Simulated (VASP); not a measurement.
# TiCo (Pm-3m) in VASP: single point with PBE

Aim: the single point of TiCo with PBE.

Everything below comes from runs of VASP 6.6.1. Logs are shortened: lines on timing, memory, paths and dates and some standing lists are left out, and cuts for length are marked.

## 1. The cell of the first run

Symmetry: Pm-3m, No. 221, cubic system. The conventional cell has a = 2.986 Å, b = 2.986 Å, c = 2.986 Å, α = 90.00°, β = 90.00°, γ = 90.00°. Ti (site symmetry m-3m) has 8 Co at 2.59 Å and 6 Ti at 2.99 Å within 3.4 Å. Within 3.4 Å of Co (site symmetry m-3m) lie 8 Ti at 2.59 Å and 6 Co at 2.99 Å.

## 2. Single point, PBE, collinear spin, ferrimagnetic start

File INCAR:

```
SYSTEM = TiCo
ALGO     = Normal         ! electronic algorithm
EDIFF    = 1E-6           ! SCF threshold, eV
ENCUT    = 600            ! plane-wave cutoff, eV
GGA      = PE             ! functional
GGA_COMPAT= .FALSE.      
ISIF     = 2              ! what is computed and relaxed
ISMEAR   = 0              ! smearing method
ISPIN    = 2              ! spin polarisation
LASPH    = .TRUE.         ! aspherical terms in the spheres
LCHARG   = .FALSE.        ! write CHGCAR
LMAXMIX  = 4              ! l up to which the mixer works
LORBIT   = 11             ! projections on sites
LREAL    = .FALSE.        ! projectors in reciprocal space
LWAVE    = .FALSE.        ! write WAVECAR
MAGMOM   = -1 3           ! initial moments
NBANDS   = 22             ! bands
NELM     = 200            ! most SCF steps
PREC     = Accurate       ! precision mode
SIGMA    = 0.1            ! smearing width, eV
```

File KPOINTS:

```
k-points
0
G
  6 6 6
  0 0 0
```

File POSCAR:

```
TiCo
1.0
    2.9861110000      0.0000000000      0.0000000000
    0.0000000000      2.9861110000      0.0000000000
    0.0000000000      0.0000000000      2.9861110000
Ti Co
1 1
Direct
    0.0000000000      0.0000000000      0.0000000000
    0.5000000000      0.5000000000      0.5000000000
```

Potentials or basis: VASP PAW PBE potentials, release 64 (Ti_sv, Co).

Command:

```bash
> cat potpaw_PBE.64/Ti_sv/POTCAR potpaw_PBE.64/Co/POTCAR > POTCAR
> mpirun -np 1 vasp_std > vasp.out
```

OUTCAR:

```text
SYSTEM = TiCo
   EDIFF = 1E-6
   ENCUT = 600
   GGA = PE
   ISIF = 2
   ISMEAR = 0
   ISPIN = 2
   LASPH = .TRUE.
   LORBIT = 11
   LREAL = .FALSE.
   NELM = 200
   PREC = Accurate

 ion  position               nearest neighbor table
   1  0.000  0.000  0.000-   2 2.59   2 2.59   2 2.59   2 2.59   2 2.59   2 2.59   2 2.59   2 2.59

   2  0.500  0.500  0.500-   1 2.59   1 2.59   1 2.59   1 2.59   1 2.59   1 2.59   1 2.59   1 2.59

  LATTYP: Found a simple cubic cell.
 ALAT       =     2.9861110000

  Lattice vectors:

 A1 = (   2.9861110000,   0.0000000000,   0.0000000000)
 A2 = (   0.0000000000,   2.9861110000,   0.0000000000)
 A3 = (   0.0000000000,   0.0000000000,   2.9861110000)

Analysis of symmetry for initial positions (statically):
=====================================================================
 Subroutine PRICEL returns:
 Original cell was already a primitive cell.

 Routine SETGRP: Setting up the symmetry group for a
 simple cubic supercell.

 Subroutine GETGRP returns: Found 48 space group operations
 (whereof 48 operations were pure point group operations)
 out of a pool of 48 trial point group operations.

The static configuration has the point symmetry O_h .

Analysis of symmetry for dynamics (positions and initial velocities):
=====================================================================
 Subroutine PRICEL returns:
 Original cell was already a primitive cell.

 Routine SETGRP: Setting up the symmetry group for a
 simple cubic supercell.

 Subroutine GETGRP returns: Found 48 space group operations
 (whereof 48 operations were pure point group operations)
 out of a pool of 48 trial point group operations.

The dynamic configuration has the point symmetry O_h .

Analysis of structural, dynamic, and magnetic symmetry:
=====================================================================
 Subroutine PRICEL returns:
 Original cell was already a primitive cell.

 Routine SETGRP: Setting up the symmetry group for a
 simple cubic supercell.

 Subroutine GETGRP returns: Found 48 space group operations
 (whereof 48 operations were pure point group operations)
 out of a pool of 48 trial point group operations.

The overall configuration has the point symmetry O_h .

 Subroutine INISYM returns: Found 48 space group operations
 (whereof 48 operations are pure point group operations),
 and found     1 'primitive' translations

[... 110 lines left out ...]
  volume/ion in A,a.u.               =      13.31        89.84
  Fermi-wavevector in a.u.,A,eV,Ry     =   1.512546  2.858298 31.127354  2.287796
  Thomas-Fermi vector in A             =   2.622456
   LORBIT       =     11    0 simple, 1 ext, 2 COOP (PROOUT), +10 PAW based schemes
   GGA     = PE    functional components
   LHFCALC =     F    Hartree Fock is set to
   AEXX    =    0.0000 exact exchange contribution
   IVDW    =     0    specifies the selected vdW correction
   LEPSILON=     F    determine dielectric tensor
   LRPA    =     F    only Hartree local field effects (RPA)
 spin polarized calculation
 Gauss-broadening in eV      SIGMA  =   0.10
  energy-cutoff  :      600.00
  volume of cell :       26.63
 maximum number of plane-waves:       912
 NGX is ok and might be reduce to    24

 number of electron      20.9999983 magnetization       0.3690402

 Free energy of the ion-electron system (eV)
  ---------------------------------------------------
  ext. energy  EPLUGINS =         0.00000000
  ---------------------------------------------------
  free energy    TOTEN  =       -15.67001497 eV

  energy without entropy =      -15.65875398  energy(sigma->0) =      -15.66438448

 E-fermi :   9.9269     XC(G=0): -12.5748

 val. band max:        9.9225354147   @ k =   0.5000   0.3333   0.1667
 cond. band min:      10.0050251046   @ k =   0.5000   0.1667   0.0000
 fundamental gap:      0.0824896899
 Fermi energy:         9.9268743831

 spin component 1

 k-point     1 :       0.0000    0.0000    0.0000
  band No.  band energies     occupation
      1     -47.2718      1.00000
      2     -23.3618      1.00000
      3     -23.3618      1.00000
      4     -23.3618      1.00000
      5       2.2656      1.00000
      6       5.9817      1.00000
[... 489 lines left out ...]
     21      19.6644      0.00000
     22      23.6193      0.00000
 Fermi energy:         9.9268743831

 spin component 2

 k-point     1 :       0.0000    0.0000    0.0000
  band No.  band energies     occupation
      1     -47.3469      1.00000
      2     -23.4376      1.00000
      3     -23.4376      1.00000
      4     -23.4376      1.00000
      5       2.2234      1.00000
      6       6.2951      1.00000
[... 489 lines left out ...]
     21      19.6657      0.00000
     22      23.5191      0.00000

------------------------ aborting loop because EDIFF is reached ----------------------------------------

  FORCE on cell =-STRESS in cart. coord.  units (eV):
  Direction    XX          YY          ZZ          XY          YZ          ZX
  --------------------------------------------------------------------------------------
  -------------------------------------------------------------------------------------
  Total       -0.3937229     -0.3937229     -0.3937229     -0.0000000     -0.0000000      0.0000000
  in kB      -23.6910012    -23.6910012    -23.6910012     -0.0000000     -0.0000000      0.0000000
  external PRESSURE =     -23.6910012 kB  Pullay stress =       0.0000000 kB

 VOLUME and BASIS-vectors are now :
 -----------------------------------------------------------------------------
  energy-cutoff  :      600.00
  volume of cell :       26.63
      direct lattice vectors                 reciprocal lattice vectors
     2.986111000  0.000000000  0.000000000     0.334883733  0.000000000  0.000000000
     0.000000000  2.986111000  0.000000000     0.000000000  0.334883733  0.000000000
     0.000000000  0.000000000  2.986111000     0.000000000  0.000000000  0.334883733

 POSITION                                       TOTAL-FORCE (eV/Angst)
 -----------------------------------------------------------------------------------
      0.00000      0.00000      0.00000         0.000000      0.000000      0.000000
      1.49306      1.49306      1.49306         0.000000      0.000000      0.000000
 -----------------------------------------------------------------------------------
    total drift:                                0.000000      0.000000     -0.000000

  FREE ENERGIE OF THE ION-ELECTRON SYSTEM (eV)
  ---------------------------------------------------
  free  energy   TOTEN  =       -15.6700149661 eV

  energy  without entropy=      -15.6587539845  energy(sigma->0) =      -15.66438448

 total charge

# of ion       s       p       d       tot
------------------------------------------
    1        2.246   6.181   1.849  10.277
    2        0.519   0.450   7.331   8.301
--------------------------------------------------
tot          2.766   6.631   9.181  18.578

 magnetization (x)

# of ion       s       p       d       tot
------------------------------------------
    1       -0.004  -0.010  -0.078  -0.092
    2        0.017  -0.010   0.503   0.510
--------------------------------------------------
tot          0.014  -0.020   0.424   0.418
```

stdout:

```text
POSCAR found type information on POSCAR TiCo
 POSCAR found :  2 types and       2 ions
 scaLAPACK will be used
 LDA part: xc-table for (Slater+PW92), standard interpolation
 POSCAR, INCAR and KPOINTS ok, starting setup
 FFT: planning ... GRIDC
 FFT: planning ... GRID_SOFT
 FFT: planning ... GRID
 WAVECAR not read
 entering main loop
```

Run time: 46 s. Hardware: 1 thread of Intel Xeon 8481C, shared host; peak memory 0.16 GiB.

Results:

```
Free energy                                           : -15.6700 eV
Pressure                                              : -2.4 GPa
Net moment                                            : 0.37 μB per cell
Site moments                                          : Ti -0.09; Co +0.51 μB
Valence electrons inside the program's atomic spheres : Ti 10.28; Co 8.30
```
